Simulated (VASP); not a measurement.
CaO, 2 atoms in the cell. The structure is orthorhombic, space group Immm (No. 71). The conventional cell has a = 3.328 Å, b = 3.454 Å, c = 4.795 Å, α = 90.00°, β = 90.00°, γ = 90.00°. Within 3.5 Å of Ca (site symmetry mmm) lie 6 O at 2.40 Å and 12 Ca at 3.33 to 3.45 Å. Within 3.5 Å of O (site symmetry mmm) lie 6 Ca at 2.40 Å and 12 O at 3.33 to 3.45 Å.  This cell differs from its parent crystal: shear xy strain +3.7%.

- Program: VASP 6.6.1
- Task: single point
- Functional: r2SCAN
- Potentials or basis: VASP PAW PBE potentials, release 64 (Ca_sv, O_h)
- Cutoff: 1480 eV
- k mesh: 10 × 10 × 10
- Occupations: gaussian, width 0.01 eV
- Spin: no spin polarisation
- Dipole correction: no
- Further INCAR settings: ALGO = Normal; EDIFF = 1e-06; NBANDS = 15

Potentials or basis: VASP PAW PBE potentials, release 64 (Ca_sv, O_h).

The run is started by

```sh
$ cat potpaw_PBE.64/Ca_sv/POTCAR potpaw_PBE.64/O_h/POTCAR > POTCAR
$ cp INCAR.step1 INCAR
$ mpirun -np 1 vasp_std > vasp.out
$ cp INCAR.step2 INCAR
$ mpirun -np 1 vasp_std > vasp.out
```

Hardware: 1 thread of Intel(R) Xeon(R) Platinum 8375C CPU @ 2.90GHz (Ice Lake), with other jobs on the host.

Q: How long does it take, and how much memory?

A: Wall time 19 min on 1 thread of Intel(R) Xeon(R) Platinum 8375C CPU @ 2.90GHz (Ice Lake) (shared host), peak memory 0.63 GiB. Counts: k points 171.
